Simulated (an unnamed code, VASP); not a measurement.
One calculation of InSe, two programs

```
CELL_PARAMETERS angstrom
3.97213 0.00000 0.00000
-1.98607 3.43997 0.00000
0.00000 0.00000 16.27510
ATOMIC_POSITIONS crystal
In 0.00000 0.00000 0.58424
In 0.00000 0.00000 0.41576
In 0.33333 0.66667 0.91576
In 0.33333 0.66667 0.08424
Se 0.66667 0.33333 0.83782
Se 0.66667 0.33333 0.16218
Se 0.33333 0.66667 0.66210
Se 0.33333 0.66667 0.33790
```

Alike in both runs: functional LDA; k mesh 12 × 12 × 2; occupations gaussian, width 0.02 eV; no spin polarisation.

The unnamed code relaxed the structure, and its values are those at the end. VASP's run is a single point on that final structure, the one shown.

|  | VASP | unnamed code |
| --- | --- | --- |
| version | VASP 6.6.1 | unnamed code |
| potentials or method | VASP PAW LDA potentials, release 64 (In_d, Se) | scalar-relativistic, plane waves, PAW |
| plane-wave cutoff (eV) | 500 | 420 |
| valence electrons in the cell | 76 | 116 |

The unnamed code gave:

```
gap on the k mesh at the Fermi level (eV) : 0.19
least direct gap on the mesh (eV)         : 0.19
pressure (GPa)                            : 0.0
rms of the force components (eV/Å)        : 0.000
```

Q: Estimate VASP's values.

A: gap on the k mesh at the Fermi level (eV): 0.20; least direct gap on the mesh (eV): 0.20; pressure (GPa): 0.1; rms of the force components (eV/Å): 0.014.

The unnamed code warns that its potentials were made for another functional, while VASP's fit it. LDA's correlation is that of Perdew and Zunger in VASP and of Perdew and Wang (1992) in the unnamed code. VASP's potentials hold 76 valence electrons a cell and the unnamed code's 116, so a difference there can come from the potentials and not from the codes.

Time and hardware:

- unnamed code: 154 s of wall time on 4 threads of an AMD EPYC 7R43 (Zen 3), started by `dft run input.yaml --threads 4 --pin off --max-ram 12288MiB --backend cpu --events-out ev --progress --plain --runs-dir out`.

Each run was timed once on a host shared with other jobs, which can slow it. The unnamed code's time covers its whole relaxation, of 8 steps. The unnamed code was a development build.
